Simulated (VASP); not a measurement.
# Hf8ClO15 (a cell with a defect) in VASP: single point with PBE

Aim: the single point of Hf8ClO15 (a cell with a defect) with PBE.

All numbers are computed with VASP 6.6.1; they aren't measurements. Logs are shortened: lines on timing, memory, paths and dates and some standing lists are left out, and cuts for length are marked.

**1. The cell of the first run**

The cell holds a defect, 24 atoms: a = 7.234 Å, b = 7.234 Å, c = 7.234 Å, α = 60.00°, β = 60.00°, γ = 60.00°.

**2. Single point, PBE, collinear spin**

Contents of INCAR:

```
  PREC = Accurate
  ENCUT = 520
  EDIFF = 1E-6
  ISMEAR = -1
  SIGMA = 0.01
  LREAL = Auto
  LASPH = True
  NELM = 150
  ALGO = Normal
  ISIF = 2
  LWAVE = False
  LCHARG = False
  ISPIN = 2
  MAGMOM = 0 0 0 0 0 0 0 0 1 0 0 0 0 0 0 0 0 0 0 0 0 0 0 0
  LORBIT = 11
  LMAXMIX = 4
  GGA = PE
  NBANDS = 110
```

Contents of KPOINTS:

```
Automatic mesh
0
Gamma
  3 3 3
```

Contents of POSCAR:

```
Hf8ClO15
1.0
    0.0000000000      5.1150000000      5.1150000000
    5.1150000000      0.0000000000      5.1150000000
    5.1150000000      5.1150000000      0.0000000000
Hf Cl O
8 1 15
Direct
   -0.0093587894     -0.0093587894     -0.0093587894
   -0.0093587894     -0.0093587894      0.5280763681
   -0.0093587894      0.5280763681     -0.0093587894
   -0.0053298869      0.5017766290      0.5017766290
    0.5280763681     -0.0093587894     -0.0093587894
    0.5017766290     -0.0053298869      0.5017766290
    0.5017766290      0.5017766290     -0.0053298869
    0.5017766290      0.5017766290      0.5017766290
    0.1250000000      0.1250000000      0.1250000000
    0.1213618691      0.1213618691      0.6286381309
    0.1213618691      0.6286381309      0.1213618691
    0.1213618691      0.6286381309      0.6286381309
    0.6286381309      0.1213618691      0.1213618691
    0.6286381309      0.1213618691      0.6286381309
    0.6286381309      0.6286381309      0.1213618691
    0.6250000000      0.6250000000      0.6250000000
    0.3750000000      0.3750000000      0.3750000000
    0.3795412117      0.3795412117      0.8704587883
    0.3795412117      0.8704587883      0.3795412117
    0.3795412117      0.8704587883      0.8704587883
    0.8704587883      0.3795412117      0.3795412117
    0.8704587883      0.3795412117      0.8704587883
    0.8704587883      0.8704587883      0.3795412117
    0.8750000000      0.8750000000      0.8750000000
```

Potentials or basis: VASP PAW PBE potentials, release 64 (Hf_pv, Cl, O).

The run is started by

```bash
cat potpaw_PBE.64/Hf_pv/POTCAR potpaw_PBE.64/Cl/POTCAR potpaw_PBE.64/O/POTCAR > POTCAR
mpirun -np 1 vasp_std > vasp.out
```

OUTCAR:

```text
PREC = Accurate
   ENCUT = 520
   EDIFF = 1E-6
   ISMEAR = -1
   LREAL = Auto
   LASPH = True
   NELM = 150
   ISIF = 2
   ISPIN = 2
   LORBIT = 11
   GGA = PE

 ion  position               nearest neighbor table
   1  0.991  0.991  0.991-  24 2.05  11 2.14  13 2.14  10 2.14  22 2.30  23 2.30  20 2.30   9 2.38
                             5 3.35   2 3.35   3 3.35   6 3.62   6 3.62   4 3.62   4 3.62   7 3.62
   2  0.991  0.991  0.528-  24 2.05  14 2.14  12 2.14  10 2.14  23 2.30  19 2.30  21 2.30   9 2.38
                             5 3.35   1 3.35   3 3.35   4 3.62   6 3.62   8 3.62   8 3.62   6 3.62
   3  0.991  0.528  0.991-  24 2.05  15 2.14  12 2.14  11 2.14  22 2.30  18 2.30  21 2.30   9 2.38
                             5 3.35   1 3.35   2 3.35   4 3.62   7 3.62   8 3.62   8 3.62   7 3.62
   4  0.995  0.502  0.502-  22 2.18  23 2.18  21 2.18  16 2.18  17 2.25  12 2.25  10 2.25  11 2.25
                             8 3.57   6 3.57   7 3.57   3 3.62   2 3.62   1 3.62   1 3.62   3 3.62
   5  0.528  0.991  0.991-  24 2.05  15 2.14  14 2.14  13 2.14  20 2.30  18 2.30  19 2.30   9 2.38
                             3 3.35   1 3.35   2 3.35   6 3.62   7 3.62   8 3.62   8 3.62   7 3.62
   6  0.502  0.995  0.502-  20 2.18  23 2.18  19 2.18  16 2.18  17 2.25  14 2.25  10 2.25  13 2.25
                             8 3.57   4 3.57   7 3.57   2 3.62   5 3.62   1 3.62   1 3.62   5 3.62
   7  0.502  0.502  0.995-  20 2.18  22 2.18  18 2.18  16 2.18  17 2.25  15 2.25  11 2.25  13 2.25
                             8 3.57   4 3.57   6 3.57   3 3.62   5 3.62   1 3.62   1 3.62   5 3.62
   8  0.502  0.502  0.502-  18 2.18  19 2.18  21 2.18  16 2.18  17 2.25  15 2.25  12 2.25  14 2.25
                             7 3.57   4 3.57   6 3.57   3 3.62   5 3.62   2 3.62   5 3.62   2 3.62
   9  0.125  0.125  0.125-   2 2.38   3 2.38   5 2.38   1 2.38
  10  0.121  0.121  0.629-   1 2.14   2 2.14   4 2.25   6 2.25
  11  0.121  0.629  0.121-   1 2.14   3 2.14   4 2.25   7 2.25
  12  0.121  0.629  0.629-   2 2.14   3 2.14   4 2.25   8 2.25
  13  0.629  0.121  0.121-   1 2.14   5 2.14   6 2.25   7 2.25
  14  0.629  0.121  0.629-   2 2.14   5 2.14   6 2.25   8 2.25
[... 8 lines left out ...]
  23  0.870  0.870  0.380-   4 2.18   6 2.18   2 2.30   1 2.30
  24  0.875  0.875  0.875-   1 2.05   2 2.05   3 2.05   5 2.05

  LATTYP: Found a face centered cubic cell.
 ALAT       =    10.2300000000

  Lattice vectors:

 A1 = (   0.0000000000,   5.1150000000,   5.1150000000)
 A2 = (   5.1150000000,   0.0000000000,   5.1150000000)
 A3 = (   5.1150000000,   5.1150000000,   0.0000000000)

Analysis of symmetry for initial positions (statically):
=====================================================================
 Subroutine PRICEL returns:
 Original cell was already a primitive cell.

 Routine SETGRP: Setting up the symmetry group for a
 face centered cubic supercell.

 Subroutine GETGRP returns: Found 24 space group operations
 (whereof  6 operations were pure point group operations)
 out of a pool of 48 trial point group operations.

The static configuration has the point symmetry C_3v.
 The point group associated with its full space group is T_d .

[... 204 lines left out ...]
 Fermi energy:         8.2498280827

 spin component 1

 k-point     1 :       0.0000    0.0000    0.0000
  band No.  band energies     occupation
      1     -25.9934      1.00000
      2     -25.5719      1.00000
      3     -25.5719      1.00000
      4     -25.5719      1.00000
      5     -25.5416      1.00000
      6     -25.5406      1.00000
[... 401 lines left out ...]
     99       9.3137      0.00000
    100       9.4106      0.00000
 Fermi energy:         8.2498280827

 spin component 2

 k-point     1 :       0.0000    0.0000    0.0000
  band No.  band energies     occupation
      1     -25.9273      1.00000
      2     -25.5352      1.00000
      3     -25.5294      1.00000
      4     -25.5294      1.00000
      5     -25.5294      1.00000
      6     -25.5140      1.00000
[... 401 lines left out ...]
     99       9.3533      0.00000
    100       9.4560      0.00000
 [bands above 100 left out]

------------------------ aborting loop because EDIFF is reached ----------------------------------------

  FORCE on cell =-STRESS in cart. coord.  units (eV):
  Direction    XX          YY          ZZ          XY          YZ          ZX
  --------------------------------------------------------------------------------------
  -------------------------------------------------------------------------------------
  Total       11.5913048     11.5913048     11.5913048      0.0000000     -0.0000000     -0.0000000
  in kB       69.3866623     69.3866623     69.3866623      0.0000000     -0.0000000     -0.0000000
  external PRESSURE =      69.3866623 kB  Pullay stress =       0.0000000 kB

 VOLUME and BASIS-vectors are now :
 -----------------------------------------------------------------------------
  energy-cutoff  :      520.00
  volume of cell :      267.65
      direct lattice vectors                 reciprocal lattice vectors
     0.000000000  5.115000000  5.115000000    -0.097751711  0.097751711  0.097751711
     5.115000000  0.000000000  5.115000000     0.097751711 -0.097751711  0.097751711
     5.115000000  5.115000000  0.000000000     0.097751711  0.097751711 -0.097751711

 POSITION                                       TOTAL-FORCE (eV/Angst)
 -----------------------------------------------------------------------------------
     10.13426     10.13426     10.13426        -0.066229     -0.066229     -0.066229
      7.76824      7.76824     10.13426         0.066229      0.066229     -0.066229
      7.76824     10.13426      7.76824         0.066229     -0.066229      0.066229
      5.13317      7.65433      7.65433         0.023380     -0.023380     -0.023380
     10.13426      7.76824      7.76824        -0.066229      0.066229      0.066229
      7.65433      5.13317      7.65433        -0.023380      0.023380     -0.023380
[... 16 lines left out ...]
      6.39375      6.39375      8.90479         0.000000      0.000000     -0.022499
      8.95125      8.95125      8.95125         0.000000      0.000000      0.000000
 -----------------------------------------------------------------------------------
    total drift:                               -0.000001     -0.000001     -0.000001

  FREE ENERGIE OF THE ION-ELECTRON SYSTEM (eV)
  ---------------------------------------------------
  free  energy   TOTEN  =      -231.1408106155 eV

  energy  without entropy=     -231.1370031050  energy(sigma->0) =     -231.13890686

 total charge

# of ion       s       p       d       tot
------------------------------------------
    1        0.307   6.595   1.519   8.422
    2        0.307   6.595   1.519   8.422
    3        0.307   6.595   1.519   8.422
    4        0.291   6.542   1.341   8.174
    5        0.307   6.595   1.519   8.422
    6        0.291   6.542   1.341   8.174
[... 16 lines left out ...]
   23        1.561   3.526   0.000   5.087
   24        1.574   3.651   0.000   5.224
--------------------------------------------------
tot         27.435 109.480  11.443 148.359

 magnetization (x)

# of ion       s       p       d       tot
------------------------------------------
    1        0.006   0.004   0.086   0.096
    2        0.006   0.004   0.086   0.096
    3        0.006   0.004   0.086   0.096
    4        0.003   0.001   0.008   0.012
    5        0.006   0.004   0.086   0.096
    6        0.003   0.001   0.008   0.012
[... 16 lines left out ...]
   23       -0.000   0.002   0.000   0.002
   24        0.000  -0.002   0.000  -0.001
--------------------------------------------------
tot          0.035   0.043   0.376   0.454
```

OSZICAR:

```text
N       E                     dE             d eps       ncg     rms          rms(c)
DAV:   1     0.120334967970E+04    0.12033E+04   -0.99998E+04  1760   0.162E+03
DAV:   2    -0.183219645187E+03   -0.13866E+04   -0.13276E+04  2128   0.423E+02
DAV:   3    -0.273134819030E+03   -0.89915E+02   -0.89218E+02  2072   0.961E+01
DAV:   4    -0.274691848321E+03   -0.15570E+01   -0.15489E+01  2048   0.135E+01
DAV:   5    -0.274725141217E+03   -0.33293E-01   -0.33250E-01  2032   0.175E+00    0.140E+02
DAV:   6    -0.231665920813E+03    0.43059E+02   -0.22759E+02  1968   0.433E+01    0.117E+02
DAV:   7    -0.231266942855E+03    0.39898E+00   -0.13029E+01  1992   0.124E+01    0.716E+01
DAV:   8    -0.231243427036E+03    0.23516E-01   -0.15545E+00  2016   0.475E+00    0.159E+01
DAV:   9    -0.231144577549E+03    0.98849E-01   -0.39567E-01  1952   0.230E+00    0.393E+00
DAV:  10    -0.231141043333E+03    0.35342E-02   -0.48438E-02  2152   0.644E-01    0.212E+00
DAV:  11    -0.231140339183E+03    0.70415E-03   -0.14126E-02  2000   0.390E-01    0.313E-01
DAV:  12    -0.231140542225E+03   -0.20304E-03   -0.19008E-03  2032   0.145E-01    0.179E-01
DAV:  13    -0.231140734924E+03   -0.19270E-03   -0.32053E-04  2192   0.577E-02    0.119E-01
DAV:  14    -0.231140797431E+03   -0.62507E-04   -0.11428E-04  2128   0.356E-02    0.242E-02
DAV:  15    -0.231140806716E+03   -0.92845E-05   -0.18395E-05  2016   0.143E-02    0.276E-02
DAV:  16    -0.231140809733E+03   -0.30168E-05   -0.59243E-06  1696   0.717E-03    0.160E-02
DAV:  17    -0.231140810616E+03   -0.88272E-06   -0.15230E-06  1368   0.362E-03
   1 F= -.23114081E+03 E0= -.23113891E+03  d E =-.380751E-02  mag=     0.6289
```

stdout:

```text
POSCAR found type information on POSCAR HfClO
 POSCAR found :  3 types and      24 ions
 scaLAPACK will be used
 LDA part: xc-table for (Slater+PW92), standard interpolation
 POSCAR, INCAR and KPOINTS ok, starting setup
 FFT: planning ... GRIDC
 FFT: planning ... GRID_SOFT
 FFT: planning ... GRID
 WAVECAR not read
 entering main loop
```

It took 20 min on 1 thread of Intel Xeon 8481C, shared host; peak memory 0.6 GiB.

Results:

| Property | Result |
| --- | --- |
| Free energy | -231.1408 eV |
| Pressure | 6.9 GPa |
| Largest force | 0.115 eV/Å |
| Net moment | 0.63 μB per cell |
| Site moments | Hf +0.10, +0.01 (each value once); Cl -0.01; O +0.00, -0.00 (each value once) μB |
| Valence electrons inside the program's atomic spheres | Hf 8.42, 8.17 (each value once); Cl 5.38; O 5.11, 5.12, 5.07, 5.09, 5.22 (each value once) |

Forces in eV/Å, atoms in the order of the input:
```
Hf  -0.066 -0.066 -0.066
Hf   0.066  0.066 -0.066
Hf   0.066 -0.066  0.066
Hf   0.023 -0.023 -0.023
Hf  -0.066  0.066  0.066
Hf  -0.023  0.023 -0.023
Hf  -0.023 -0.023  0.023
Hf   0.023  0.023  0.023
Cl   0.000  0.000  0.000
O    0.000  0.000 -0.036
O    0.000 -0.036  0.000
O    0.036  0.000  0.000
O   -0.036  0.000  0.000
O    0.000  0.036  0.000
O    0.000  0.000  0.036
O    0.000  0.000  0.000
O    0.000  0.000  0.000
O    0.000  0.000  0.022
O    0.000  0.022  0.000
O   -0.022  0.000  0.000
O    0.022  0.000  0.000
O    0.000 -0.022  0.000
O    0.000  0.000 -0.022
O    0.000  0.000  0.000
```

Levels at points of the mesh, in eV from the Fermi level:
Spin up:
| k point | band 85 | band 86 | band 87 | band 88 | band 89 | band 90 | band 91 | band 92 | band 93 | band 94 |
| --- | --- | --- | --- | --- | --- | --- | --- | --- | --- | --- |
| (0.00, 0.00, 0.00) | -4.40 | -3.79 | -3.79 | -3.79 | -0.41 | -0.41 | -0.41 | -0.15 | -0.15 | 0.68 |
Spin down:
```
           k point  band 85  band 86  band 87  band 88  band 89  band 90  band 91  band 92
(0.00, 0.00, 0.00)    -4.39    -3.78    -3.78    -3.78    -0.30    -0.30    -0.30    -0.05
```

Caveat: spin-orbit coupling is left out, which moves the levels of the heavy elements.
